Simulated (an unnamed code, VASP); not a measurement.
Mg2Si: VASP beside the unnamed code

The input INCAR:

```
PREC = Accurate
ENCUT = 600
EDIFF = 1E-6
ISMEAR = -1
SIGMA = 0.05
LREAL = False
LASPH = True
NELM = 120
ALGO = Normal
ISIF = 2
LWAVE = False
LCHARG = True
GGA = PE
LELF = True
LVHAR = True
NBANDS = 11
GGA_COMPAT = False
```

Contents of KPOINTS:

```
Automatic mesh
0
Gamma
  9 9 9
```

POSCAR

```
Mg2Si
1.0
    0.0000000000      3.1843143014      3.1843143014
    3.1843143014      0.0000000000      3.1843143014
    3.1843143014      3.1843143014      0.0000000000
Mg Si
2 1
Direct
    0.2500000000      0.2500000000      0.2500000000
    0.7500000000      0.7500000000      0.7500000000
    0.0000000000      0.0000000000      0.0000000000
```

Input for the unnamed code:

```yaml
crystal:
  lattice:
    - [0.0, 3.1843143014, 3.1843143014]
    - [3.1843143014, 0.0, 3.1843143014]
    - [3.1843143014, 3.1843143014, 0.0]
  atoms:
    - { symbol: Mg, position: [0.25, 0.25, 0.25] }
    - { symbol: Mg, position: [0.75, 0.75, 0.75] }
    - { symbol: Si, position: [0.0, 0.0, 0.0] }
kpoints:
  mp_grid: { grid: [9, 9, 9] }
  band_path:
    path:
      - [0.0, 0.0, 0.0]
      - [0.5, 0.0, 0.5]
      - [0.625, 0.25, 0.625]
      - [0.375, 0.375, 0.75]
      - [0.0, 0.0, 0.0]
      - [0.5, 0.5, 0.5]
      - [0.5, 0.25, 0.75]
      - [0.5, 0.0, 0.5]
    npoints: 5
scf:
  occupations: { method: fermi_dirac, width: 0.05 }
hamiltonian:
  xc: pbe
  pseudopotentials: { kind: all_electron, lapw: { basis_error: 0.0005 } }
output:
  forces: true
  stress: true
  eigenvalues: true
```

Change from the starting cell: volume scaled by 0.99.

Alike in both runs: task single point; functional PBE; k mesh 9 × 9 × 9; occupations fermi-dirac, width 0.05 eV; no spin polarisation.

```csv
,VASP,unnamed code
version,VASP 6.6.1,unnamed code
potentials or method,"VASP PAW PBE potentials, release 64 (Mg, Si), cutoff 600 eV","all-electron LAPW, scalar-relativistic"
```

The unnamed code gave:

- pressure (GPa): -0.1

**Question.** What did VASP give for the same quantities?

**Answer.** Pressure (GPa): -0.2.

The unnamed code ran all-electron here, and VASP with PAW potentials.

Time and hardware:

|  | VASP | unnamed code |
| --- | --- | --- |
| wall time | not given | 4 s |
| run on | 1 core | 1 thread |
| processor | Intel Xeon Platinum 8375C (Ice Lake) | Intel Xeon 6975P-C (Granite Rapids) |
| launch command | `mpirun -np 1 vasp_std > vasp.out` | `dft run input.yaml --threads 1 --pin off --max-ram 4096MiB --backend cpu --events-out ev --progress --plain --runs-dir out` |

Each time is that of a single run on a shared host, so it is rough. A run may also have computed things that aren't shown. The unnamed code was a development build. These times show the scale of the cost.
